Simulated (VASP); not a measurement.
W, 8 atoms in the cell. It takes space group P4_2/mmc (No. 131, tetragonal). Conventional cell: a = 5.435 Å, b = 5.435 Å, c = 4.831 Å, α = 90.00°, β = 90.00°, γ = 90.00°. W (site symmetry mmm) has 12 W at 2.77 to 3.04 Å within 3.7 Å. Within 3.3 Å of W (site symmetry -4m2) lie 14 W at 2.42 to 3.27 Å. W (site symmetry m2m) has 14 W at 2.72 to 3.27 Å within 3.6 Å.  This cell differs from its parent crystal: strain +0.080 along x and y, -0.040 along z.

| Quantity | Value |
| --- | --- |
| Program | VASP 6.6.1 |
| Task | single point |
| Functional | PBEsol |
| Potentials or basis | VASP PAW PBE potentials, release 64 (W_sv) |
| Cutoff | 520 eV |
| k mesh | 8 × 8 × 8 |
| Occupations | gaussian, width 0.15 eV |
| Spin | no spin polarisation |
| Dipole correction | no |
| Further INCAR settings | ALGO = Fast; EDIFF = 1e-06; NBANDS = 66 |

Potentials or basis: VASP PAW PBE potentials, release 64 (W_sv).

Command:

```console
$ cat potpaw_PBE.64/W_sv/POTCAR > POTCAR
$ mpirun -np 1 vasp_std > vasp.out
```

Hardware: 1 thread of Intel(R) Xeon(R) Platinum 8488C (Sapphire Rapids) (shared host).

Problem. How long does it take, and how much memory?

Solution. It took 12 min on 1 thread of Intel(R) Xeon(R) Platinum 8488C (Sapphire Rapids), with other jobs on the host, peak memory 0.55 GiB. Counts: scf iterations 16, k points 75.
